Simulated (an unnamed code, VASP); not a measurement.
## CsI: VASP beside the unnamed code

```
CELL_PARAMETERS angstrom
0.00000 3.90508 3.90508
3.90508 0.00000 3.90508
3.90508 3.90508 0.00000
ATOMIC_POSITIONS crystal
Cs 0.00000 0.00000 0.00000
I 0.50000 0.50000 0.50000
```

Alike in both runs: task single point; functional PBE; k mesh 4 × 4 × 4; occupations fermi-dirac, width 0.0041 eV; no spin polarisation.

|  | VASP | unnamed code |
| --- | --- | --- |
| version | VASP 6.6.1 | unnamed code |
| potentials or method | VASP PAW PBE potentials, release 64 (Cs_sv, I) | scalar-relativistic, plane waves, PAW |
| plane-wave cutoff (eV) | 500 | 420 |
| valence electrons in the cell | 16 | 26 |

```tsv
	VASP	unnamed code	unnamed code less VASP
gap on the k mesh at the Fermi level (eV)	3.90	3.91	+0.010
least direct gap on the mesh (eV)	3.90	3.91	+0.010
pressure (GPa)	0.2	0.2	-0.02
```

VASP's potentials hold 16 valence electrons a cell and the unnamed code's 26, so a difference there can come from the potentials and not from the codes.

Neither program's run includes spin-orbit coupling.

Cost of the runs:

|  | VASP | unnamed code |
| --- | --- | --- |
| wall time | not given | 4.3 s |
| run on | 1 core | 1 thread |
| processor | Intel Xeon Platinum 8488C (Sapphire Rapids) | not recorded |
| launch command | `mpirun -np 1 vasp_std > vasp.out` | `dft run input.yaml --threads 1 --pin off --max-ram 1331MiB --backend cpu --events-out ev --progress --plain --runs-dir out` |

Each time is that of a single run on a host shared with other jobs, which can slow it. A run may also have computed things that aren't shown. The unnamed code was a development build.
